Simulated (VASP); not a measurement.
Input of a VASP 6.6.1 run:

INCAR

```
SYSTEM = Sb
  PREC = Accurate
  ENCUT = 500
  EDIFF = 1E-6
  ISMEAR = -1
  SIGMA = 0.08
  LREAL = .FALSE.
  LASPH = .TRUE.
  NELM = 120
  ALGO = Normal
  ISIF = 2
  LWAVE = .FALSE.
  LCHARG = .TRUE.
  GGA = PS
  LELF = .TRUE.
  LVHAR = .TRUE.
  NBANDS = 12
  GGA_COMPAT = .FALSE.
```

The input KPOINTS:

```
regular mesh
0
G
  11 11 11
  0 0 0
```

Contents of POSCAR:

```
Sb
1.0
    0.0000000000      3.0901655907      3.0901655907
    3.0901655907      0.0000000000      3.0901655907
    3.0901655907      3.0901655907      0.0000000000
Sb
2
Direct
   -0.1250000000     -0.1250000000     -0.1250000000
    0.1250000000      0.1250000000      0.1250000000
```

Potentials or basis: VASP PAW PBE potentials, release 64 (Sb).

Command:

```sh
$ cat potpaw_PBE.64/Sb/POTCAR > POTCAR
$ mpirun -np 1 vasp_std > vasp.out
```

Task: What does it give for the pressure?

Result: 21.6 GPa.

Task: Estimate the band gap on the k mesh.

Result: Zero (bands 5 and 6 overlap by 1.68 eV).

Caveat: the cell stands under pressure; the PAW data sets were made with another functional, which shifts forces and pressure a little; spin-orbit coupling is left out, which moves the levels of the heavy elements.

Timing: the PBEsol single point behind this (2 atoms in its input) took 18 s on one MPI rank of Intel Xeon 8481C. The host was shared with other jobs.
